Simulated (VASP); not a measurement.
# LiNbO3 (R3c) in VASP: vibrations by perturbation theory with LDA

Aim: the vibrations by perturbation theory of LiNbO3 with LDA.

Program: VASP 6.6.1. These are calculated values, not measurements. Logs are shortened: lines on timing, memory, paths and dates and some standing lists are left out, and cuts for length are marked.

## Step 1: The cell of the first run

It takes space group R3c (No. 161, trigonal). The conventional cell has a = 5.150 Å, b = 5.150 Å, c = 13.874 Å, α = 90.00°, β = 90.00°, γ = 120.00°. Li (site symmetry 3) has 6 O at 2.08 to 2.24 Å within 2.8 Å. Nb (site symmetry 3) has 6 O at 1.88 to 2.11 Å within 2.5 Å. Within 2.5 Å of O (site symmetry 1) lie 2 Nb at 1.88 to 2.11 Å and 2 Li at 2.08 to 2.24 Å.

## Step 2: Vibrations by perturbation theory, LDA

INCAR reads:

```
SYSTEM = LiNbO3
PREC = Accurate ; ENCUT = 520
EDIFF = 1E-8 ; ISMEAR = 0
SIGMA = 0.01 ; LREAL = .False.
LASPH = .True. ; NELM = 80
ALGO = Normal ; ISIF = 2
LWAVE = .False. ; LCHARG = .True.
IBRION = 8 ; NSW = 1
LEPSILON = .True. ; KPAR = 4
```

KPOINTS reads:

```
regular mesh
0
Gamma
  5 5 5
  0 0 0
```

POSCAR reads:

```
LiNbO3
1.0
    2.5752491681      1.4868208005      4.6247300000
   -2.5752491681      1.4868208005      4.6247300000
    0.0000000000     -2.9736416009      4.6247300000
Li Nb O
2 2 6
Direct
    0.2820306374      0.2820306374      0.2820306374
    0.7820306374      0.7820306374      0.7820306374
   -0.0013055461     -0.0013055461     -0.0013055461
    0.4986944539      0.4986944539      0.4986944539
    0.1146593046      0.3560547597      0.7202308444
    0.7202308444      0.1146593046      0.3560547597
    0.3560547597      0.7202308444      0.1146593046
    0.2202308444      0.8560547597      0.6146593046
    0.8560547597      0.6146593046      0.2202308444
    0.6146593046      0.2202308444      0.8560547597
```

Potentials or basis: VASP PAW LDA potentials, release 64 (Li_sv, Nb_sv, O).

The run is started by

```bash
$ cat potpaw_LDA.64/Li_sv/POTCAR potpaw_LDA.64/Nb_sv/POTCAR potpaw_LDA.64/O/POTCAR > POTCAR
$ mpirun -np 4 vasp_std > vasp.out
```

OUTCAR:

```text
SYSTEM = LiNbO3
   PREC = Accurate
   ENCUT = 520
   EDIFF = 1E-8
   ISMEAR = 0
   LREAL = .False.
   LASPH = .True.
   NELM = 80
   ISIF = 2
   IBRION = 8
   NSW = 1
   LEPSILON = .True.

 ion  position               nearest neighbor table
   1  0.282  0.282  0.282-   9 2.08  10 2.08   8 2.08   6 2.24   5 2.24   7 2.24
   2  0.782  0.782  0.782-   5 2.08   6 2.08   7 2.08  10 2.24   9 2.24   8 2.24
   3  0.999  0.999  0.999-   7 1.88   6 1.88   5 1.88  10 2.11   8 2.11   9 2.11
   4  0.499  0.499  0.499-   8 1.88  10 1.88   9 1.88   6 2.11   7 2.11   5 2.11
   5  0.115  0.356  0.720-   3 1.88   2 2.08   4 2.11   1 2.24
   6  0.720  0.115  0.356-   3 1.88   2 2.08   4 2.11   1 2.24
   7  0.356  0.720  0.115-   3 1.88   2 2.08   4 2.11   1 2.24
   8  0.220  0.856  0.615-   4 1.88   1 2.08   3 2.11   2 2.24
   9  0.856  0.615  0.220-   4 1.88   1 2.08   3 2.11   2 2.24
  10  0.615  0.220  0.856-   4 1.88   1 2.08   3 2.11   2 2.24

  LATTYP: Found a trigonal (rhomboedric) cell.
 ALAT       =     5.4982426232
 COS(alpha) =     0.5612463864

  Lattice vectors:

 A1 = (   2.5752491681,   1.4868208005,   4.6247300000)
 A2 = (  -2.5752491681,   1.4868208005,   4.6247300000)
 A3 = (   0.0000000000,  -2.9736416009,   4.6247300000)
[... 1194 lines left out ...]
  3X     1.907796   -0.344809    0.000000    0.290247    1.108404    0.000000  -26.713245    0.008005    0.000000   11.985155  -10.629808    0.000000    2.256308   -1.995747   -1.556982    3.903011    5.689568   -2.914215    9.735338    0.420824    4.471196   -1.915392    0.225809    1.052682    0.737859    2.071378    0.789341   -2.187077    3.446376   -1.842023
  3Y     0.344809    1.907796   -0.000000   -1.108404    0.290247    0.000000   -0.008005  -26.713245   -0.000000   10.629808   11.985155    0.000000   -4.738844    8.340130    4.263969    2.946471    6.693427   -3.480370   -2.322273    0.861100   -0.783599   -3.603233   -0.327681    1.519219   -1.757664   -2.980932   -1.671259   -0.382666   -0.055997    0.152040
  3Z     0.000000   -0.000000   -1.419402   -0.000000    0.000000    2.587669    0.000000   -0.000000  -25.818367   -0.000000    0.000000   14.540830   -2.780168    4.195029    2.782432   -2.242918   -4.505211    2.782432    5.023086    0.310182    2.782432    1.170419   -0.693318    0.587325   -1.185640   -0.666954    0.587325    0.015221    1.360272    0.587325
  4X     0.290247   -1.108404    0.000000    1.907796    0.344809    0.000000   11.985155   10.629808   -0.000000  -26.713245   -0.008005    0.000000    0.737859   -2.071378   -0.789341   -2.187077   -3.446376    1.842023   -1.915392   -0.225809   -1.052682    9.735338   -0.420824   -4.471196    2.256308    1.995747    1.556982    3.903011   -5.689568    2.914215
  4Y     1.108404    0.290247    0.000000   -0.344809    1.907796   -0.000000  -10.629808   11.985155    0.000000    0.008005  -26.713245   -0.000000    1.757664   -2.980932   -1.671259    0.382666   -0.055997    0.152040    3.603233   -0.327681    1.519219    2.322273    0.861100   -0.783599    4.738844    8.340130    4.263969   -2.946471    6.693427   -3.480370
  4Z     0.000000    0.000000    2.587669   -0.000000   -0.000000   -1.419402    0.000000    0.000000   14.540830   -0.000000   -0.000000  -25.818367    1.185640   -0.666954    0.587325   -0.015221    1.360272    0.587325   -1.170419   -0.693318    0.587325   -5.023086    0.310182    2.782432    2.780168    4.195029    2.782432    2.242918   -4.505211    2.782432
  5X     0.278574    0.024661   -0.025088   -0.256477   -0.083890    0.226087    2.260844   -4.713134   -2.795938    0.752133    1.742003    1.198644   -7.703837    3.510613    1.833407    0.975385    0.952409    0.232567    1.478689   -1.255683    0.379314    0.560830   -0.336731   -1.782939    1.138189    0.052254   -0.331435    0.515669    0.107497    1.065381
  5Y    -0.275701   -0.397123    0.491675    0.525823    0.423120   -0.011982   -1.996941    8.330319    4.229114   -2.068925   -2.993038   -0.664029    3.509072  -16.898683   -7.897080    2.846303    3.856799   -0.949878   -3.134316    3.360709   -1.256814   -0.734962   -0.065319    1.547399   -0.059674    4.751218    2.714545    1.389321   -0.368001    1.797051
  5Z     0.069603    0.431891   -0.276841    0.305353    0.077599    0.416518   -1.557555    4.272507    2.743821   -0.783742   -1.669998    0.579575    1.830782   -7.896367  -10.243087    0.893296    0.963541   -1.018386   -0.948019    0.266668   -1.021418   -2.247809    0.797533    3.376544    0.339703    2.712940    2.764848    2.098388    0.043686    2.678426
  6X    -0.336902   -0.079645   -0.413259    0.444584   -0.121065   -0.102667    3.907402    2.947582   -2.264551   -2.198307    0.365488   -0.024256    0.989279    2.851755    0.898776  -11.560359   -5.735636    5.922369    4.781336   -0.648936    0.706335    3.844748    1.622306   -2.185148    0.501057   -1.397757   -2.088982   -0.372838    0.195908   -0.448617
  6Y    -0.380006    0.218353   -0.267564    0.488647   -0.277940    0.201788    5.663775    6.683760   -4.535910   -3.445440   -0.042598    1.370071    0.973122    3.850119    0.956903   -5.737177  -13.042161    5.536317    1.244958    0.050848    0.676349    1.510378    2.044659   -1.644304   -0.115933   -0.353390    0.024121   -0.202323    0.868349   -2.317770
  6Z    -0.408830   -0.155667   -0.276841   -0.219880    0.225644    0.416518   -2.921322   -3.485136    2.743821    1.838132    0.156259    0.579575    0.243068   -0.954343   -1.021418    5.923063    5.533688  -10.243087   -1.281099    0.291846   -1.018386   -2.519326   -1.062279    2.764848   -1.087027    1.795414    2.678426    0.433220   -2.345426    3.376544
  7X    -0.119495    0.505526    0.438347    0.061858   -0.709614   -0.123420    9.718498   -2.308737    5.060489   -1.915184    3.608901   -1.174388    1.491555   -3.144314   -0.938903    4.791130    1.221878   -1.278090  -17.639584    2.227335   -7.755776   -0.795225   -0.632476    1.023602    0.555275    0.738169    2.231556    3.851173   -1.506668    2.516583
  7Y     0.205165    0.000946   -0.224111   -0.099901    0.104785   -0.189806    0.407455    0.872665    0.306797   -0.202026   -0.325721   -0.706041   -1.250420    3.340629    0.273530   -0.656756    0.048269    0.299912    2.225794   -6.962936    2.360763    0.649348    0.942892   -1.821172    0.339938   -0.059764    0.770371   -1.618596    2.038234   -1.070241
  7Z     0.339227   -0.276224   -0.276841   -0.085474   -0.303243    0.416518    4.478877   -0.787371    2.743821   -1.054390    1.513739    0.579575    0.387803   -1.255387   -1.018386    0.704951    0.687675   -1.021418   -7.753846    2.362680  -10.243087   -1.011361   -1.839100    2.678426    1.814588    1.547893    3.376544    2.179623   -1.650661    2.764848
  8X     0.061858    0.709614    0.123420   -0.119495   -0.505526   -0.438347   -1.915184   -3.608901    1.174388    9.718498    2.308737   -5.060489    0.555275   -0.738169   -2.231556    3.851173    1.506668   -2.516583   -0.795225    0.632476   -1.023602  -17.639584   -2.227335    7.755776    1.491555    3.144314    0.938903    4.791130   -1.221878    1.278090
  8Y     0.099901    0.104785   -0.189806   -0.205165    0.000946   -0.224111    0.202026   -0.325721   -0.706041   -0.407455    0.872665    0.306797   -0.339938   -0.059764    0.770371    1.618596    2.038234   -1.070241   -0.649348    0.942892   -1.821172   -2.225794   -6.962936    2.360763    1.250420    3.340629    0.273530    0.656756    0.048269    0.299912
  8Z     0.085474   -0.303243    0.416518   -0.339227   -0.276224   -0.276841    1.054390    1.513739    0.579575   -4.478877   -0.787371    2.743821   -1.814588    1.547893    3.376544   -2.179623   -1.650661    2.764848    1.011361   -1.839100    2.678426    7.753846    2.362680  -10.243087   -0.387803   -1.255387   -1.018386   -0.704951    0.687675   -1.021418
  9X    -0.256477    0.083890   -0.226087    0.278574   -0.024661    0.025088    0.752133   -1.742003   -1.198644    2.260844    4.713134    2.795938    1.138189   -0.052254    0.331435    0.515669   -0.107497   -1.065381    0.560830    0.336731    1.782939    1.478689    1.255683   -0.379314   -7.703837   -3.510613   -1.833407    0.975385   -0.952409   -0.232567
  9Y    -0.525823    0.423120   -0.011982    0.275701   -0.397123    0.491675    2.068925   -2.993038   -0.664029    1.996941    8.330319    4.229114    0.059674    4.751218    2.714545   -1.389321   -0.368001    1.797051    0.734962   -0.065319    1.547399    3.134316    3.360709   -1.256814   -3.509072  -16.898683   -7.897080   -2.846303    3.856799   -0.949878
  9Z    -0.305353    0.077599    0.416518   -0.069603    0.431891   -0.276841    0.783742   -1.669998    0.579575    1.557555    4.272507    2.743821   -0.339703    2.712940    2.764848   -2.098388    0.043686    2.678426    2.247809    0.797533    3.376544    0.948019    0.266668   -1.021418   -1.830782   -7.896367  -10.243087   -0.893296    0.963541   -1.018386
 10X     0.444584    0.121065    0.102667   -0.336902    0.079645    0.413259   -2.198307   -0.365488    0.024256    3.907402   -2.947582    2.264551    0.501057    1.397757    2.088982   -0.372838   -0.195908    0.448617    3.844748   -1.622306    2.185148    4.781336    0.648936   -0.706335    0.989279   -2.851755   -0.898776  -11.560359    5.735636   -5.922369
 10Y    -0.488647   -0.277940    0.201788    0.380006    0.218353   -0.267564    3.445440   -0.042598    1.370071   -5.663775    6.683760   -4.535910    0.115933   -0.353390    0.024121    0.202323    0.868349   -2.317770   -1.510378    2.044659   -1.644304   -1.244958    0.050848    0.676349   -0.973122    3.850119    0.956903    5.737177  -13.042161    5.536317
 10Z     0.219880    0.225644    0.416518    0.408830   -0.155667   -0.276841   -1.838132    0.156259    0.579575    2.921322   -3.485136    2.743821    1.087027    1.795414    2.678426   -0.433220   -2.345426    3.376544    2.519326   -1.062279    2.764848    1.281099    0.291846   -1.018386   -0.243068   -0.954343   -1.021418   -5.923063    5.533688  -10.243087

 Eigenvectors and eigenvalues of the dynamical matrix
   1 f  =   26.252307 THz   164.948109 2PiTHz  875.682702 cm-1   108.570769 meV
   2 f  =   19.718595 THz   123.895586 2PiTHz  657.741528 cm-1    81.549519 meV
   3 f  =   19.718595 THz   123.895586 2PiTHz  657.741528 cm-1    81.549519 meV
   4 f  =   18.275790 THz   114.830174 2PiTHz  609.614729 cm-1    75.582559 meV
   5 f  =   16.948517 THz   106.490670 2PiTHz  565.341660 cm-1    70.093401 meV
   6 f  =   16.948517 THz   106.490670 2PiTHz  565.341660 cm-1    70.093401 meV
[... 19 lines left out ...]
  26 f  =    4.367853 THz    27.444030 2PiTHz  145.695896 cm-1    18.063981 meV
  27 f  =    4.367853 THz    27.444030 2PiTHz  145.695896 cm-1    18.063981 meV
  28 f/i=    0.046728 THz     0.293602 2PiTHz    1.558687 cm-1     0.193253 meV
  29 f/i=    0.079643 THz     0.500412 2PiTHz    2.656608 cm-1     0.329377 meV
  30 f/i=    0.079643 THz     0.500412 2PiTHz    2.656608 cm-1     0.329377 meV

 MACROSCOPIC STATIC DIELECTRIC TENSOR IONIC CONTRIBUTION
 ------------------------------------------------------
          38.708549     0.000000    -0.000000
           0.000000    38.708549     0.000000
          -0.000000     0.000000    22.924248
 ------------------------------------------------------

 ELASTIC MODULI CONTR FROM IONIC RELAXATION (kBar)
 Direction    XX          YY          ZZ          XY          YZ          ZX
 --------------------------------------------------------------------------------
 XX       -1923.9548   -870.6242   -856.6926      0.0000    393.2498     -0.0000
 YY        -870.6242  -1923.9548   -856.6926      0.0000   -393.2498     -0.0000
 ZZ        -856.6926   -856.6926   -610.1167      0.0000     -0.0000     -0.0000
 XY          -0.0000      0.0000      0.0000   -526.6678     -0.0000    394.5454
 YZ         393.2498   -393.2498     -0.0000     -0.0000   -892.2857      0.0000
 ZX          -0.0000     -0.0000     -0.0000    394.5454      0.0000   -891.4084
 --------------------------------------------------------------------------------

 PIEZOELECTRIC TENSOR IONIC CONTR  for field in x, y, z        (C/m^2)
          XX          YY          ZZ          XY          YZ          ZX
  --------------------------------------------------------------------------------
  x     0.00000     0.00000     0.00000    -2.67649    -0.00000     3.78733
  y    -2.67649     2.67649     0.00000    -0.00000     3.77401     0.00000
  z     0.85631     0.85631     1.32741     0.00000     0.00000     0.00000
```

It took 47 min on 4 MPI ranks of Intel Xeon Platinum 8375C at 2.90GHz (Ice Lake), shared host; peak memory 0.86 GiB.

Results:

```
Electronic dielectric tensor (diagonal)                 : 5.51, 5.51, 5.37
Born charges (mean of the diagonal)                     : Li +1.15; Nb +7.13; O -2.76 e
Highest phonon frequency at Γ, LO-TO splitting left out : 876 cm⁻¹
```

Phonon frequencies in cm⁻¹ (negative: imaginary):
| q point | frequencies |
| --- | --- |
| (0.000, 0.000, 0.000) | -3 -3 -2 146 146 209 215 215 233 244 244 256 269 300 300 324 324 327 340 340 389 416 416 438 565 565 610 658 658 876 |

Electronic dielectric tensor:
```
5.51 0.00 0.00
0.00 5.51 0.00
0.00 0.00 5.37
```

Born effective charge tensors (e):
atom 1, Li
```
 1.21 -0.24  0.00
 0.24  1.21  0.00
 0.00  0.00  1.04
```
atom 2, Li
```
 1.21  0.24  0.00
-0.24  1.21  0.00
 0.00  0.00  1.04
```
atom 3, Nb
```
 7.28  1.56  0.00
-1.56  7.28  0.00
 0.00  0.00  6.81
```
atom 4, Nb
```
 7.28 -1.56  0.00
 1.56  7.28  0.00
 0.00  0.00  6.81
```
atom 5, O
```
-1.57  0.23  0.13
 0.32 -4.09 -1.86
 0.16 -1.76 -2.62
```
atom 6, O
```
-3.22 -1.27  1.54
-1.18 -2.44  1.04
 1.44  1.02 -2.62
```
atom 7, O
```
-3.69  0.91 -1.67
 1.00 -1.97  0.81
-1.60  0.74 -2.62
```
atom 8, O
```
-3.69 -0.91  1.67
-1.00 -1.97  0.81
 1.60  0.74 -2.62
```
atom 9, O
```
-1.57 -0.23 -0.13
-0.32 -4.09 -1.86
-0.16 -1.76 -2.62
```
atom 10, O
```
-3.22  1.27 -1.54
 1.18 -2.44  1.04
-1.44  1.02 -2.62
```

Caveat: the cell stands under pressure or tension, which shifts response properties.
